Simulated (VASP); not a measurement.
# Nb16Cl in VASP: single point with PBE

Aim: the single point of Nb16Cl with PBE.

Everything below comes from runs of VASP 6.6.1. Logs are shortened: lines on timing, memory, paths and dates and some standing lists are left out, and cuts for length are marked.

## (1) The cell of the first run

The cell holds a slab with vacuum, 17 atoms: a = 6.600 Å, b = 5.716 Å, c = 19.000 Å, α = 90.00°, β = 90.00°, γ = 54.74°.

## (2) Single point, PBE

Contents of INCAR:

```
  PREC = Accurate
  ENCUT = 520
  EDIFF = 1E-7
  ISMEAR = -1
  SIGMA = 0.15
  LREAL = Auto
  LASPH = True
  NELM = 60
  ALGO = Normal
  ISIF = 2
  LWAVE = False
  LCHARG = False
  GGA = PE
  NBANDS = 122
```

Contents of KPOINTS:

```
Automatic mesh
0
Gamma
  3 4 1
```

Contents of POSCAR:

```
Nb16Cl
1.0
    6.6000000000      0.0000000000      0.0000000000
    3.3000000000      4.6669050000      0.0000000000
    0.0000000000      0.0000000000     19.0003570000
Nb Cl
16 1
Direct
   -0.2499999464      0.4999998929      0.0526305900
    0.2500000536      0.4999998929      0.0526305900
   -0.2500000000      1.0000000000      0.0526305900
    0.2500000000      1.0000000000      0.0526305900
   -0.0006412009     -0.0003218407      0.1714903041
    0.4996444439      0.0002614152      0.1707802122
   -0.0007347618      0.5000234631      0.1714910936
    0.4989582928      0.4993673537      0.1707351604
   -0.2515064625      0.4976332280      0.2950556666
    0.2482143851      0.5006485026      0.2969603676
   -0.2511959644      0.9983858682      0.2970274190
    0.2483356179      1.0018187643      0.2950055096
   -0.0007385505      0.0075598282      0.4194098564
    0.4852563627      0.0071248504      0.4130954487
   -0.0031857458      0.4906493704      0.4194714341
    0.5101633268      0.4916691040      0.4127799283
    0.9985457801      0.7479460156      0.5269662565
```

Potentials or basis: VASP PAW PBE potentials, release 64 (Nb_sv, Cl).

On the command line:

```
$ cat potpaw_PBE.64/Nb_sv/POTCAR potpaw_PBE.64/Cl/POTCAR > POTCAR
$ mpirun -np 1 vasp_std > vasp.out
```

OUTCAR:

```text
PREC = Accurate
   ENCUT = 520
   EDIFF = 1E-7
   ISMEAR = -1
   LREAL = Auto
   LASPH = True
   NELM = 60
   ISIF = 2
   GGA = PE

 ion  position               nearest neighbor table
   1  0.750  0.500  0.053-   8 2.79   7 2.79   4 2.86   3 2.86   3 2.86   4 2.86
   2  0.250  0.500  0.053-   8 2.78   7 2.80   3 2.86   4 2.86   4 2.86   3 2.86
   3  0.750  0.000  0.053-   6 2.79   5 2.79   2 2.86   1 2.86   1 2.86   2 2.86
   4  0.250  0.000  0.053-   6 2.79   5 2.80   1 2.86   2 2.86   2 2.86   1 2.86
   5  0.999  1.000  0.171-   3 2.79   4 2.80   7 2.86   8 2.86   8 2.86   7 2.86  12 2.87  11 2.90

   6  0.500  0.000  0.171-   4 2.79   3 2.79   8 2.85   7 2.86   7 2.86   8 2.87  12 2.88  11 2.90

   7  0.999  0.500  0.171-   1 2.79   2 2.80   5 2.86   6 2.86   6 2.86   5 2.86   9 2.88  10 2.90

   8  0.499  0.499  0.171-   2 2.78   1 2.79   6 2.85   5 2.86   5 2.86   6 2.87   9 2.88  10 2.91

   9  0.748  0.498  0.295-  16 2.75  12 2.85  11 2.85  11 2.86  15 2.86  12 2.87   8 2.88   7 2.88

  10  0.248  0.501  0.297-  16 2.78  12 2.85  11 2.85  11 2.86  12 2.87  15 2.88   7 2.90   8 2.91

  11  0.749  0.998  0.297-  14 2.79  10 2.85   9 2.85   9 2.86  10 2.86  13 2.87   6 2.90   5 2.90

  12  0.248  0.002  0.295-  14 2.75   9 2.85  10 2.85  10 2.87   9 2.87  13 2.87   5 2.87   6 2.88

  13  0.999  0.008  0.419-  17 2.53  15 2.75  16 2.79  12 2.87  11 2.87  16 2.93  15 2.96
  14  0.485  0.007  0.413-  12 2.75  15 2.79  11 2.79  16 2.85  16 2.87  15 2.94
  15  0.997  0.491  0.419-  17 2.52  13 2.75  14 2.79   9 2.86  10 2.88  14 2.94  13 2.96
  16  0.510  0.492  0.413-   9 2.75  10 2.78  13 2.79  14 2.85  14 2.87  13 2.93
  17  0.999  0.748  0.527-  15 2.52  13 2.53

  LATTYP: Found a base centered orthorhombic cell.
 ALAT       =     6.6000000000
 B/A-ratio  =     1.4142136364
 C/A-ratio  =     2.8788419697

  Lattice vectors:

 A1 = (   3.3000000000,  -4.6669050000,   0.0000000000)
 A2 = (   3.3000000000,   4.6669050000,   0.0000000000)
 A3 = (   0.0000000000,   0.0000000000,  19.0003570000)

Analysis of symmetry for initial positions (statically):
=====================================================================
 Subroutine PRICEL returns:
 Original cell was already a primitive cell.

 Routine SETGRP: Setting up the symmetry group for a
 base centered orthorhombic supercell.

 Subroutine GETGRP returns: Found  1 space group operations
 (whereof  1 operations were pure point group operations)
 out of a pool of  8 trial point group operations.

The static configuration has the point symmetry C_1 .

Analysis of symmetry for dynamics (positions and initial velocities):
=====================================================================
 Subroutine PRICEL returns:
 Original cell was already a primitive cell.

 Routine SETGRP: Setting up the symmetry group for a
 base centered orthorhombic supercell.

 Subroutine GETGRP returns: Found  1 space group operations
 (whereof  1 operations were pure point group operations)
 out of a pool of  8 trial point group operations.

The dynamic configuration has the point symmetry C_1 .

 Subroutine INISYM returns: Found  1 space group operations
 (whereof  1 operations are pure point group operations),
 and found     1 'primitive' translations

----------------------------------------------------------------------------------------

                                     Primitive cell

  volume of cell :     585.2409

  direct lattice vectors                    reciprocal lattice vectors
     6.600000000  0.000000000  0.000000000     0.151515152 -0.107137385  0.000000000
     3.300000000  4.666905000  0.000000000     0.000000000  0.214274771  0.000000000
     0.000000000  0.000000000 19.000357000     0.000000000  0.000000000  0.052630590

  length of vectors
     6.600000000  5.715767864 19.000357000     0.185567402  0.214274771  0.052630590

  position of ions in fractional coordinates (direct lattice)
     0.750000054  0.499999893  0.052630590
     0.250000054  0.499999893  0.052630590
     0.750000000  0.000000000  0.052630590
     0.250000000  0.000000000  0.052630590
     0.999358799  0.999678159  0.171490304
     0.499644444  0.000261415  0.170780212
[... 9 lines left out ...]
     0.510163327  0.491669104  0.412779928
     0.998545780  0.747946016  0.526966257

  ion indices of the primitive-cell ions
   primitive index   ion index
                 1           1
                 2           2
                 3           3
                 4           4
                 5           5
                 6           6
[... 9 lines left out ...]
                16          16
                17          17

----------------------------------------------------------------------------------------

 KPOINTS: Automatic mesh

Automatic generation of k-mesh.
 Grid dimensions read from file:
 generate k-points for:    3    4    1

 Generating k-lattice:

  Cartesian coordinates                     Fractional coordinates (reciprocal lattice)
     0.050505051 -0.035712462  0.000000000     0.333333333  0.000000000  0.000000000
     0.000000000  0.053568693  0.000000000     0.000000000  0.250000000  0.000000000
     0.000000000  0.000000000  0.052630590     0.000000000  0.000000000  1.000000000

  Length of vectors
     0.061855801  0.053568693  0.052630590

  Shift w.r.t. Gamma in fractional coordinates (k-lattice)
     0.000000000  0.000000000  0.000000000

 WARNING: IBZKPT: internal override: KBLOWUP is changed to .FALSE.
      ... skipping the blow-up phase ...

 Subroutine IBZKPT returns following result:
 ===========================================

 Found      7 irreducible k-points:

 Following reciprocal coordinates:
            Coordinates               Weight
  0.000000  0.000000  0.000000      1.000000
  0.333333 -0.000000  0.000000      2.000000
  0.000000  0.250000  0.000000      2.000000
  0.333333  0.250000  0.000000      2.000000
 -0.333333  0.250000  0.000000      2.000000
  0.000000  0.500000  0.000000      1.000000
  0.333333  0.500000  0.000000      2.000000
   k-points           NKPTS =      7   k-points in BZ     NKDIM =      7   number of bands    NBANDS=    122
   number of dos      NEDOS =    301   number of ions     NIONS =     17
   total plane-waves  NPLWV = 345600
   dimension x,y,z NGX =    50 NGY =   48 NGZ =  144
   dimension x,y,z NGXF=   100 NGYF=   96 NGZF=  288
   ions per type =              16   1
   NGX,Y,Z   is equivalent  to a cutoff of  12.59, 13.96, 12.60 a.u.
   NGXF,Y,Z  is equivalent  to a cutoff of  25.19, 27.92, 25.20 a.u.
 SYSTEM =  unknown system
   PREC   = accura    normal or accurate (medium, high low for compatibility)
   ISTART =      0    job   : 0-new  1-cont  2-samecut
   ICHARG =      2    charge: 1-file 2-atom 10-const
   ISPIN  =      1    spin polarized calculation?
   LNONCOLLINEAR =      F non collinear calculations
   LSORBIT =      F    spin-orbit coupling
   LASPH  =      T    aspherical Exc in radial PAW
   ENCUT  =  520.0 eV  38.22 Ry    6.18 a.u.  12.27 10.63 35.33*2*pi/ulx,y,z
   NELM   =     60;   NELMIN=  2; NELMDL= -5     # of ELM steps
   EDIFF  = 0.1E-06   stopping-criterion for ELM
   LREAL  =      T    real-space projection
   EDIFFG = 0.1E-05   stopping-criterion for IOM
   NSW    =      0    number of steps for IOM
   IBRION =     -1    ionic relax: 0-MD 1-quasi-New 2-CG
   NFREE  =      0    steps in history (QN), initial steepest desc. (CG)
   ISIF   =      2    stress and relaxation
   ISYM   =      2    0-nonsym 1-usesym 2-fastsym
   POTIM  = 0.5000    time-step for ionic-motion
   TEBEG  =    0.0;   TEEND  =   0.0 temperature during run
   PSTRESS=    0.0 pullay stress
   NELECT =     215.0000    total number of electrons
   NUPDOWN=      -1.0000    fix difference up-down
   EMIN   =  10.00;   EMAX   =-10.00  energy-range for DOS
   EFERMI =   0.00;   METHOD = LEGACY
   ISMEAR =    -1;   SIGMA  =   0.15  broadening in eV -4-tet -1-fermi 0-gaus
   EFERMI_NEDOS =   21; number of points for ismear=-14 and -15
   IALGO  =     38    algorithm
   IMIX   =      4    mixing-type and parameters
     AMIX     =   0.40;   BMIX     =  1.00
     AMIX_MAG =   1.60;   BMIX_MAG =  1.00
  volume/ion in A,a.u.               =      34.43       232.32
  Fermi-wavevector in a.u.,A,eV,Ry     =   1.172491  2.215686 18.704400  1.374735
  Thomas-Fermi vector in A             =   2.308919
   LORBIT       =      0    0 simple, 1 ext, 2 COOP (PROOUT), +10 PAW based schemes
   GGA     = PE    functional components
   LHFCALC =     F    Hartree Fock is set to
   AEXX    =    0.0000 exact exchange contribution
   IVDW    =     0    specifies the selected vdW correction
   LEPSILON=     F    determine dielectric tensor
   LRPA    =     F    only Hartree local field effects (RPA)
 non-spin polarized calculation
  energy-cutoff  :      520.00
  volume of cell :      585.24
 maximum number of plane-waves:     15795
 NGX is ok and might be reduce to    50

 number of electron     215.0000004 magnetization

 Free energy of the ion-electron system (eV)
  ---------------------------------------------------
  ext. energy  EPLUGINS =         0.00000000
  ---------------------------------------------------
  free energy    TOTEN  =      -160.93357078 eV

  energy without entropy =     -159.43608354  energy(sigma->0) =     -160.18482716

 E-fermi :   3.7780     XC(G=0):  -7.4708

 val. band max:        3.7727442111   @ k =   0.0000   0.2500   0.0000
 cond. band min:       3.7829869532   @ k =   0.0000   0.5000   0.0000
 fundamental gap:      0.0102427421
 Fermi energy:         3.7779629757

 k-point     1 :       0.0000    0.0000    0.0000
  band No.  band energies     occupation
      1     -50.9196      2.00000
      2     -50.8492      2.00000
      3     -50.7823      2.00000
      4     -50.7448      2.00000
      5     -50.7038      2.00000
      6     -50.7036      2.00000
[... 111 lines left out ...]
    118       5.7113      0.00001
    119       6.0496      0.00000
[... 730 lines left out ...]
    118       4.9933      0.00061
    119       5.1272      0.00025
 [bands above 119 left out]

------------------------ aborting loop because EDIFF is reached ----------------------------------------

  FORCE on cell =-STRESS in cart. coord.  units (eV):
  Direction    XX          YY          ZZ          XY          YZ          ZX
  --------------------------------------------------------------------------------------
  -------------------------------------------------------------------------------------
  Total       -6.8093225     -8.7078186     -0.6780976      0.9935165      0.0947733      0.1343011
  in kB      -18.6414559    -23.8388498     -1.8563853      2.7198880      0.2594549      0.3676676
  external PRESSURE =     -14.7788970 kB  Pullay stress =       0.0000000 kB

 VOLUME and BASIS-vectors are now :
 -----------------------------------------------------------------------------
  energy-cutoff  :      520.00
  volume of cell :      585.24
      direct lattice vectors                 reciprocal lattice vectors
     6.600000000  0.000000000  0.000000000     0.151515152 -0.107137385  0.000000000
     3.300000000  4.666905000  0.000000000     0.000000000  0.214274771  0.000000000
     0.000000000  0.000000000 19.000357000     0.000000000  0.000000000  0.052630590

 POSITION                                       TOTAL-FORCE (eV/Angst)
 -----------------------------------------------------------------------------------
      6.60000      2.33345      1.00000         0.004439     -0.015663      0.020420
      3.30000      2.33345      1.00000        -0.002886      0.019784      0.008253
      4.95000      0.00000      1.00000        -0.007489     -0.024658      0.010193
      1.65000      0.00000      1.00000        -0.015058      0.013827      0.020800
      9.89471      4.66540      3.25838        -0.003965      0.000294     -0.009287
      3.29852      0.00122      3.24489         0.003196      0.000909     -0.002149
[... 9 lines left out ...]
      4.98959      2.29457      7.84297         0.004798     -0.016860      0.006746
      9.05862      3.49059     10.01255         0.007030      0.014180     -0.021857
 -----------------------------------------------------------------------------------
    total drift:                               -0.000317     -0.002261     -0.002153

  FREE ENERGIE OF THE ION-ELECTRON SYSTEM (eV)
  ---------------------------------------------------
  free  energy   TOTEN  =      -160.9335707833 eV

  energy  without entropy=     -159.4360835418  energy(sigma->0) =     -160.18482716
```

Wall time 75 min (1 thread of Intel Xeon 8259CL, shared host); peak memory 0.84 GiB.

What came out:

| Item | Value |
| --- | --- |
| Free energy | -160.9336 eV |
| Largest force | 0.030 eV/Å |
| Band gap on the k mesh | zero (an odd number of electrons rules out a gap without spin polarisation) |

Forces on the atoms (eV/Å):
```
Nb   0.004 -0.016  0.020
Nb  -0.003  0.020  0.008
Nb  -0.007 -0.025  0.010
Nb  -0.015  0.014  0.021
Nb  -0.004  0.000 -0.009
Nb   0.003  0.001 -0.002
Nb   0.003 -0.001 -0.003
Nb   0.006  0.000  0.005
Nb   0.002 -0.006 -0.005
Nb   0.005 -0.003  0.001
Nb  -0.008  0.007  0.000
Nb  -0.006 -0.004  0.015
Nb  -0.014  0.014 -0.004
Nb   0.009  0.012 -0.026
Nb   0.013 -0.011 -0.017
Nb   0.005 -0.017  0.007
Cl   0.007  0.014 -0.022
```

Caveat: there is no dipole correction, which matters where the two faces differ.
